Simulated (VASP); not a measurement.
Input of a VASP 6.6.1 run:

File INCAR:

```
SYSTEM = SnSe2
PREC     = Accurate       ! precision mode
ENCUT    = 400            ! plane-wave cutoff, eV
EDIFF    = 1E-6           ! SCF threshold, eV
ISMEAR   = 0              ! smearing method
SIGMA    = 0.02           ! smearing width, eV
LREAL    = .False.        ! projectors in reciprocal space
LASPH    = .True.         ! aspherical terms in the spheres
NELM     = 120            ! most SCF steps
ALGO     = Normal         ! electronic algorithm
ISIF     = 2              ! what is computed and relaxed
LWAVE    = .False.        ! write WAVECAR
LCHARG   = .False.        ! write CHGCAR
LDIPOL   = .True.       
IDIPOL   = 3            
DIPOL    = 0.5 0.5 0.500
GGA      = PE             ! functional
IVDW     = 12             ! dispersion correction
NBANDS   = 20             ! bands
GGA_COMPAT= .False.      
NELMDL   = -8
```

Contents of KPOINTS:

```
regular mesh
0
Gamma
  9 9 1
  0 0 0
```

POSCAR

```
SnSe2
1.0
    3.8250000000      0.0000000000      0.0000000000
   -1.9125000000      3.3125471695      0.0000000000
    0.0000000000      0.0000000000     32.3737046298
Se Sn
2 1
Direct
    0.6666666667      0.3333333333      0.4479979193
    0.3333333333      0.6666666667      0.5520020807
    0.0000000000      0.0000000000      0.5000000000
```

Potentials or basis: VASP PAW PBE potentials, release 64 (Se, Sn_d).

The run is started by

```sh
$ cat potpaw_PBE.64/Se/POTCAR potpaw_PBE.64/Sn_d/POTCAR > POTCAR
$ mpirun -np 1 vasp_std > vasp.out
```

Problem. What does it give for the dispersion energy per atom?

Solution. -0.248 eV.

Problem. Predict the band gap on the k mesh.

Solution. 0.57 eV (least direct gap 0.97 eV).

Problem. Predict the largest force.

Solution. 0.735 eV/Å.

Forces on the atoms (eV/Å):
```
Se   0.000  0.000  0.735
Se   0.000  0.000 -0.735
Sn   0.000  0.000  0.000
```

Caveat: semilocal functionals underestimate gaps, and a narrow one can read as zero; spin-orbit coupling is left out, which moves the levels of the heavy elements.

The PBE+D3(BJ) single point behind this (3 atoms in its input) took 3.2 min on one MPI rank of Intel Xeon (Emerald Rapids). The host was shared with other jobs, which can slow a run.
